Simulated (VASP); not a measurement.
# SiO2 (P3_121) in VASP: further runs

The runs below take SiO2 through single point, with r2SCAN.

Program: VASP 6.6.1. These are calculated values, not measurements. Logs are shortened: lines on timing, memory, paths and dates and some standing lists are left out, and cuts for length are marked.

**1. The cell of the first run**

The structure is trigonal, space group P3_121 (No. 152). Conventional cell: a = 4.821 Å, b = 4.821 Å, c = 5.307 Å, α = 90.00°, β = 90.00°, γ = 120.00°. Within 2.1 Å of Si (site symmetry 2) lie 4 O at 1.61 Å. Within 2.1 Å of O (site symmetry 1) lie 2 Si at 1.61 Å.

**2. Single point, r2SCAN (strain -2.0%)**

Input file POSCAR:

```
SiO2
1.0
    4.8211541080      0.0000000000      0.0000000000
   -2.4105770540      4.1752419331      0.0000000000
    0.0000000000      0.0000000000      5.3066553434
Si O
3 6
Direct
    0.5404149663      0.5404149663      0.0000000000
    0.0000000000      0.4595850337      0.6666666667
    0.4595850337      0.0000000000      0.3333333333
    0.2838300927      0.4081681949      0.7723974180
    0.5918318051      0.8756618978      0.1057307513
    0.1243381022      0.7161699073      0.4390640847
    0.4081681949      0.2838300927      0.2276025820
    0.7161699073      0.1243381022      0.5609359153
    0.8756618978      0.5918318051      0.8942692487
```

Input file INCAR.step1:

```
SYSTEM = SiO2
ALGO = Normal ; EDIFF = 1E-5
ENCUT = 660 ; GGA = PE
GGA_COMPAT = .FALSE. ; ISMEAR = 0
LASPH = .TRUE. ; LCHARG = .FALSE.
LREAL = .FALSE. ; LWAVE = .TRUE.
NBANDS = 34 ; NELM = 120
PREC = Accurate ; SIGMA = 0.01
```

Input file INCAR.step2:

```
SYSTEM = SiO2
ALGO = Normal ; EDIFF = 1E-6
ENCUT = 660 ; GGA_COMPAT = .FALSE.
ISIF = 2 ; ISMEAR = 0
ISTART = 1 ; LASPH = .TRUE.
LCHARG = .FALSE. ; LMIXTAU = .TRUE.
LREAL = .FALSE. ; LWAVE = .FALSE.
METAGGA = R2SCAN ; NBANDS = 34
NELM = 120 ; PREC = Accurate
SIGMA = 0.01
```

Input file KPOINTS:

```
k-points
0
G
  6 6 6
  0 0 0
```

Potentials or basis: VASP PAW PBE potentials, release 64 (Si, O).

Command:

```
cat potpaw_PBE.64/Si/POTCAR potpaw_PBE.64/O/POTCAR > POTCAR
cp INCAR.step1 INCAR
mpirun -np 1 vasp_std > vasp.out
cp INCAR.step2 INCAR
mpirun -np 1 vasp_std > vasp.out
```

OUTCAR:

```text
SYSTEM = SiO2
   EDIFF = 1E-6
   ENCUT = 660
   ISIF = 2
   ISMEAR = 0
   ISTART = 1
   LASPH = .TRUE.
   LREAL = .FALSE.
   METAGGA = R2SCAN
   NELM = 120
   PREC = Accurate

 ion  position               nearest neighbor table
   1  0.540  0.540  0.000-   9 1.61   5 1.61   4 1.61   7 1.61   2 3.01   2 3.01   3 3.01   3 3.01

   2  0.000  0.460  0.667-   4 1.61   8 1.61   9 1.61   6 1.61   1 3.01   1 3.01   3 3.01   3 3.01

   3  0.460  0.000  0.333-   7 1.61   6 1.61   5 1.61   8 1.61   1 3.01   1 3.01   2 3.01   2 3.01

   4  0.284  0.408  0.772-   2 1.61   1 1.61
   5  0.592  0.876  0.106-   1 1.61   3 1.61
   6  0.124  0.716  0.439-   3 1.61   2 1.61
   7  0.408  0.284  0.228-   3 1.61   1 1.61
   8  0.716  0.124  0.561-   2 1.61   3 1.61
   9  0.876  0.592  0.894-   1 1.61   2 1.61

  LATTYP: Found a hexagonal cell.
 ALAT       =     4.8211541080
 C/A-ratio  =     1.1007022851

  Lattice vectors:

 A1 = (   4.8211541080,   0.0000000000,   0.0000000000)
 A2 = (  -2.4105770540,   4.1752419331,   0.0000000000)
 A3 = (   0.0000000000,   0.0000000000,   5.3066553434)

Analysis of symmetry for initial positions (statically):
=====================================================================
 Subroutine PRICEL returns:
 Original cell was already a primitive cell.

 Routine SETGRP: Setting up the symmetry group for a
 hexagonal supercell.

 Subroutine GETGRP returns: Found  6 space group operations
 (whereof  2 operations were pure point group operations)
 out of a pool of 24 trial point group operations.

The static configuration has the point symmetry C_2 .
 The point group associated with its full space group is D_3 .

Analysis of symmetry for dynamics (positions and initial velocities):
=====================================================================
 Subroutine PRICEL returns:
 Original cell was already a primitive cell.

 Routine SETGRP: Setting up the symmetry group for a
 hexagonal supercell.

 Subroutine GETGRP returns: Found  6 space group operations
 (whereof  2 operations were pure point group operations)
 out of a pool of 24 trial point group operations.

The dynamic configuration has the point symmetry C_2 .
 The point group associated with its full space group is D_3 .

 Subroutine INISYM returns: Found  6 space group operations
 (whereof  2 operations are pure point group operations),
 and found     1 'primitive' translations

----------------------------------------------------------------------------------------

                                     Primitive cell

  volume of cell :     106.8202

  direct lattice vectors                    reciprocal lattice vectors
     4.821154108  0.000000000  0.000000000     0.207419215  0.119753540  0.000000000
    -2.410577054  4.175241933  0.000000000     0.000000000  0.239507079  0.000000000
     0.000000000  0.000000000  5.306655343     0.000000000  0.000000000  0.188442613

  length of vectors
     4.821154108  4.821154108  5.306655343     0.239507079  0.239507079  0.188442613

  position of ions in fractional coordinates (direct lattice)
     0.540414966  0.540414966  0.000000000
     0.000000000  0.459585034  0.666666667
     0.459585034  0.000000000  0.333333333
     0.283830093  0.408168195  0.772397418
     0.591831805  0.875661898  0.105730751
     0.124338102  0.716169907  0.439064085
     0.408168195  0.283830093  0.227602582
     0.716169907  0.124338102  0.560935915
     0.875661898  0.591831805  0.894269249

  ion indices of the primitive-cell ions
   primitive index   ion index
                 1           1
                 2           2
                 3           3
                 4           4
                 5           5
                 6           6
                 7           7
                 8           8
                 9           9

----------------------------------------------------------------------------------------

 KPOINTS: k-points

Automatic generation of k-mesh.
 Grid dimensions read from file:
 generate k-points for:    6    6    6

 Generating k-lattice:

  Cartesian coordinates                     Fractional coordinates (reciprocal lattice)
     0.034569869  0.019958923  0.000000000     0.166666667  0.000000000  0.000000000
     0.000000000  0.039917847  0.000000000     0.000000000  0.166666667  0.000000000
     0.000000000  0.000000000  0.031407102     0.000000000  0.000000000  0.166666667

  Length of vectors
     0.039917847  0.039917847  0.031407102

  Shift w.r.t. Gamma in fractional coordinates (k-lattice)
     0.000000000  0.000000000  0.000000000

 Subroutine IBZKPT returns following result:
 ===========================================

 Found     34 irreducible k-points:

 Following reciprocal coordinates:
            Coordinates               Weight
  0.000000  0.000000  0.000000      1.000000
  0.166667  0.000000  0.000000      6.000000
  0.333333  0.000000  0.000000      6.000000
  0.500000  0.000000  0.000000      3.000000
  0.166667  0.166667  0.000000      6.000000
  0.333333  0.166667  0.000000     12.000000
[... 16 lines left out ...]
  0.500000  0.000000  0.333333      6.000000
  0.166667  0.166667  0.333333     12.000000
 [... further k-points ...]
   k-points           NKPTS =     34   k-points in BZ     NKDIM =     34   number of bands    NBANDS=     34
   number of dos      NEDOS =    301   number of ions     NIONS =      9
   total plane-waves  NPLWV =  76800
   dimension x,y,z NGX =    40 NGY =   40 NGZ =   48
   dimension x,y,z NGXF=    80 NGYF=   80 NGZF=   96
   ions per type =               3   6
   NGX,Y,Z   is equivalent  to a cutoff of  13.79, 13.79, 15.04 a.u.
   NGXF,Y,Z  is equivalent  to a cutoff of  27.59, 27.59, 30.07 a.u.
 SYSTEM =  SiO2
   PREC   = accura    normal or accurate (medium, high low for compatibility)
   ISTART =      1    job   : 0-new  1-cont  2-samecut
   ICHARG =      0    charge: 1-file 2-atom 10-const
   ISPIN  =      1    spin polarized calculation?
   LNONCOLLINEAR =      F non collinear calculations
   LSORBIT =      F    spin-orbit coupling
   LASPH  =      T    aspherical Exc in radial PAW
   ENCUT  =  660.0 eV  48.51 Ry    6.96 a.u.  10.10 10.10 11.12*2*pi/ulx,y,z
   NELM   =    120;   NELMIN=  2; NELMDL=  0     # of ELM steps
   EDIFF  = 0.1E-05   stopping-criterion for ELM
   LREAL  =      F    real-space projection
   EDIFFG = 0.1E-04   stopping-criterion for IOM
   NSW    =      0    number of steps for IOM
   IBRION =     -1    ionic relax: 0-MD 1-quasi-New 2-CG
   NFREE  =      0    steps in history (QN), initial steepest desc. (CG)
   ISIF   =      2    stress and relaxation
   ISYM   =      2    0-nonsym 1-usesym 2-fastsym
   POTIM  = 0.5000    time-step for ionic-motion
   TEBEG  =    0.0;   TEEND  =   0.0 temperature during run
   PSTRESS=    0.0 pullay stress
   NELECT =      48.0000    total number of electrons
   NUPDOWN=      -1.0000    fix difference up-down
   EMIN   =  10.00;   EMAX   =-10.00  energy-range for DOS
   EFERMI =   0.00;   METHOD = LEGACY
   ISMEAR =     0;   SIGMA  =   0.01  broadening in eV -4-tet -1-fermi 0-gaus
   EFERMI_NEDOS =   21; number of points for ismear=-14 and -15
   IALGO  =     38    algorithm
   IMIX   =      4    mixing-type and parameters
     AMIX     =   0.40;   BMIX     =  1.00
     AMIX_MAG =   1.60;   BMIX_MAG =  1.00
  volume/ion in A,a.u.               =      11.87        80.10
  Fermi-wavevector in a.u.,A,eV,Ry     =   1.253923  2.369570 21.392738  1.572322
  Thomas-Fermi vector in A             =   2.387752
   LORBIT       =      0    0 simple, 1 ext, 2 COOP (PROOUT), +10 PAW based schemes
   METAGGA = R2SCAN    functional components
   LHFCALC =     F    Hartree Fock is set to
   AEXX    =    0.0000 exact exchange contribution
   IVDW    =     0    specifies the selected vdW correction
   LEPSILON=     F    determine dielectric tensor
   LRPA    =     F    only Hartree local field effects (RPA)
 non-spin polarized calculation
 Gauss-broadening in eV      SIGMA  =   0.01
  energy-cutoff  :      660.00
  volume of cell :      106.82
 maximum number of plane-waves:      4146
   NGX = 21   NGY = 21   NGZ = 23

 number of electron      48.0000001 magnetization

 Free energy of the ion-electron system (eV)
  ---------------------------------------------------
  ext. energy  EPLUGINS =         0.00000000
  ---------------------------------------------------
  free energy    TOTEN  =       -89.40575013 eV

  energy without entropy =      -89.40575013  energy(sigma->0) =      -89.40575013

 E-fermi :   1.1985     XC(G=0): -10.0730

 val. band max:        1.1119726035   @ k =   0.3333   0.3333   0.0000
 cond. band min:       7.9371139892   @ k =   0.0000   0.0000   0.0000
 fundamental gap:      6.8251413858
 Fermi energy:         1.1984542733

 k-point     1 :       0.0000    0.0000    0.0000
  band No.  band energies     occupation
      1     -19.3788      2.00000
      2     -17.7910      2.00000
      3     -17.7910      2.00000
      4     -17.1464      2.00000
      5     -17.1464      2.00000
      6     -17.1103      2.00000
[... 26 lines left out ...]
     33      14.4102      0.00000
     34      14.7535      0.00000

 k-point     2 :       0.1667    0.0000    0.0000
  band No.  band energies     occupation
      1     -19.2904      2.00000
      2     -17.8763      2.00000
      3     -17.7793      2.00000
      4     -17.1880      2.00000
      5     -17.1637      2.00000
      6     -17.1107      2.00000
[... 26 lines left out ...]
     33      14.3769      0.00000
     34      14.8590      0.00000
[... 775 lines left out ...]
     33      13.7486      0.00000
     34      14.1577      0.00000

 k-point    24 :       0.1667    0.1667    0.3333
  band No.  band energies     occupation
      1     -18.9425      2.00000
      2     -18.4378      2.00000
      3     -17.5562      2.00000
      4     -17.2270      2.00000
      5     -17.1791      2.00000
      6     -17.1446      2.00000
[... 26 lines left out ...]
     33      13.9641      0.00000
     34      14.3788      0.00000

 [... further k-points ...]

------------------------ aborting loop because EDIFF is reached ----------------------------------------

  FORCE on cell =-STRESS in cart. coord.  units (eV):
  Direction    XX          YY          ZZ          XY          YZ          ZX
  --------------------------------------------------------------------------------------
  -------------------------------------------------------------------------------------
  Total        1.6908555      1.6908555      2.1710608      0.0000000      0.0000000      0.0000000
  in kB       25.3608347     25.3608347     32.5633459      0.0000000      0.0000000      0.0000000
  external PRESSURE =      27.7616718 kB  Pullay stress =       0.0000000 kB

 VOLUME and BASIS-vectors are now :
 -----------------------------------------------------------------------------
  energy-cutoff  :      660.00
  volume of cell :      106.82
      direct lattice vectors                 reciprocal lattice vectors
     4.821154108  0.000000000  0.000000000     0.207419215  0.119753540  0.000000000
    -2.410577054  4.175241933  0.000000000     0.000000000  0.239507079  0.000000000
     0.000000000  0.000000000  5.306655343     0.000000000  0.000000000  0.188442613

 POSITION                                       TOTAL-FORCE (eV/Angst)
 -----------------------------------------------------------------------------------
      1.30271      2.25636      0.00000         0.011230      0.019451      0.000000
     -1.10787      1.91888      3.53777         0.011230     -0.019451      0.000000
      2.21573      0.00000      1.76889        -0.022460      0.000000      0.000000
      0.38447      1.70420      4.09885         0.002285      0.007386      0.001411
      0.74246      3.65610      0.56108        -0.007539     -0.001714      0.001411
     -1.12693      2.99018      2.32996         0.005253     -0.005672      0.001411
      1.28365      1.18506      1.20781         0.005253      0.005672     -0.001411
      3.15304      0.51914      2.97669        -0.007539      0.001714     -0.001411
      2.79504      2.47104      4.74558         0.002285     -0.007386     -0.001411
 -----------------------------------------------------------------------------------
    total drift:                                0.000001      0.000001     -0.000000

  FREE ENERGIE OF THE ION-ELECTRON SYSTEM (eV)
  ---------------------------------------------------
  free  energy   TOTEN  =       -89.4057501339 eV

  energy  without entropy=      -89.4057501339  energy(sigma->0) =      -89.40575013
```

Run time: 9.2 min. Hardware: 1 thread of Oxide Virtual Turin-like, shared host; peak memory 0.33 GiB.

Results:

```yaml
Free_energy: -89.4058 eV
Pressure: 2.8 GPa
Largest_force: 0.022 eV/Å
Band_gap_on_the_k_mesh: 6.83 eV (least direct gap 7.07 eV)
```

Forces on the atoms (eV/Å):
```
Si   0.011  0.019  0.000
Si   0.011 -0.019  0.000
Si  -0.022  0.000  0.000
O    0.002  0.007  0.001
O   -0.008 -0.002  0.001
O    0.005 -0.006  0.001
O    0.005  0.006 -0.001
O   -0.008  0.002 -0.001
O    0.002 -0.007 -0.001
```

Caveat: the cell differs from its parent crystal (strain -2.0%); the PAW data sets were made with another functional, which shifts forces and pressure a little. A k mesh can miss the band edges.

**3. Single point, r2SCAN (strain -1.0%)**

Input file POSCAR:

```
SiO2
1.0
    4.8703495581      0.0000000000      0.0000000000
   -2.4351747791      4.2178464426      0.0000000000
    0.0000000000      0.0000000000      5.3608048877
Si O
3 6
Direct
    0.5359610948      0.5359610948      0.0000000000
    0.0000000000      0.4640389052      0.6666666667
    0.4640389052      0.0000000000      0.3333333333
    0.2770326147      0.4107542034      0.7779653991
    0.5892457966      0.8662784113      0.1112987324
    0.1337215887      0.7229673853      0.4446320658
    0.4107542034      0.2770326147      0.2220346009
    0.7229673853      0.1337215887      0.5553679342
    0.8662784113      0.5892457966      0.8887012676
```

Input file INCAR.step1:

```
SYSTEM = SiO2
  ALGO = Normal
  EDIFF = 1E-5
  ENCUT = 660
  GGA = PE
  GGA_COMPAT = .False.
  ISMEAR = 0
  LASPH = .True.
  LCHARG = .False.
  LREAL = .False.
  LWAVE = .True.
  NBANDS = 34
  NELM = 120
  PREC = Accurate
  SIGMA = 0.01
```

Input file INCAR.step2:

```
SYSTEM = SiO2
  ALGO = Normal
  EDIFF = 1E-6
  ENCUT = 660
  GGA_COMPAT = .False.
  ISIF = 2
  ISMEAR = 0
  ISTART = 1
  LASPH = .True.
  LCHARG = .False.
  LMIXTAU = .True.
  LREAL = .False.
  LWAVE = .False.
  METAGGA = R2SCAN
  NBANDS = 34
  NELM = 120
  PREC = Accurate
  SIGMA = 0.01
```

Input file KPOINTS:

```
k-points
0
Gamma
  6 6 6
  0 0 0
```

Potentials or basis: VASP PAW PBE potentials, release 64 (Si, O).

Command:

```
cat potpaw_PBE.64/Si/POTCAR potpaw_PBE.64/O/POTCAR > POTCAR
cp INCAR.step1 INCAR
mpirun -np 1 vasp_std > vasp.out
cp INCAR.step2 INCAR
mpirun -np 1 vasp_std > vasp.out
```

Wall time 16 min (1 thread of Oxide Virtual Turin-like, shared host); peak memory 0.34 GiB.

The run converged. Its results:

```
Free energy            : -89.4554 eV
Pressure               : 1.2 GPa
Largest force          : 0.021 eV/Å
Band gap on the k mesh : 6.71 eV (least direct gap 6.99 eV)
```

Forces in eV/Å, atoms in the order of the input:
```
Si   0.010  0.018  0.000
Si   0.010 -0.018  0.000
Si  -0.021  0.000  0.000
O    0.001  0.009  0.002
O   -0.008 -0.004  0.002
O    0.007 -0.005  0.002
O    0.007  0.005 -0.002
O   -0.008  0.004 -0.002
O    0.001 -0.009 -0.002
```

Stress tensor (GPa, compression positive):
```
1.11 0.00 0.00
0.00 1.11 0.00
0.00 0.00 1.45
```

Levels at points of the mesh, in eV from the valence-band top:
```csv
k point,band 20,band 21,band 22,band 23,band 24,band 25,band 26,band 27,band 28,band 29
"(0.00, 0.00, 0.00)",-1.06,-1.06,-0.87,-0.28,-0.28,6.71,10.14,10.14,10.85,10.85
"(0.50, 0.00, 0.00)",-1.11,-1.02,-0.73,-0.28,-0.05,9.15,9.86,10.51,10.57,11.56
"(0.00, 0.00, 0.50)",-1.44,-1.28,-0.31,-0.31,-0.07,8.76,8.76,9.87,10.64,10.64
"(0.50, 0.00, 0.50)",-1.10,-0.91,-0.91,-0.60,-0.17,9.91,10.36,10.44,10.66,11.05
```

Caveat: the cell differs from its parent crystal (strain -1.0%); the PAW data sets were made with another functional, which shifts forces and pressure a little. A k mesh can miss the band edges.
